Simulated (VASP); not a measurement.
Crystal: NaCl.

```xyz
2
Lattice="2.8600 0.0000 0.0000 0.0000 2.8600 0.0000 0.0000 0.0000 2.8600" Properties=species:S:1:pos:R:3 pbc="T T T"
Na    0.0000    0.0000    0.0000
Cl    1.4300    1.4300    1.4300
```

Base run:

- Program: VASP 6.6.1
- Functional: PBE
- Potentials or basis: VASP PAW PBE potentials, release 64 (Na_pv, Cl)
- Cutoff: 500 eV
- k mesh: 7 × 7 × 7
- Occupations: fermi-dirac, width 0.03 eV
- Spin: no spin polarisation

Its results: band gap on the k mesh 4.99 eV; pressure 65.1 GPa.

Q: The run is repeated on the same cell with these changes: k mesh from 7 × 7 × 7 to 3 × 3 × 3. What comes out?

A: Band gap on the k mesh 7.04 eV (least direct gap 7.19 eV); pressure 68.7 GPa.

Caveats: some runs use coarse meshes; an odd mesh through Γ misses points on the zone boundary, where band edges can lie; the cell stands under pressure (at least some runs).

Time and hardware: of two timed runs behind this (PBE single point; inputs of 2 atoms), the shorter took 2.2 s of wall time and the longer 3.5 s, on one MPI rank of AMD EPYC 9R45 (Zen 5). Launch command: `mpirun -np 1 vasp_std > vasp.out`. The hosts were shared with other jobs.
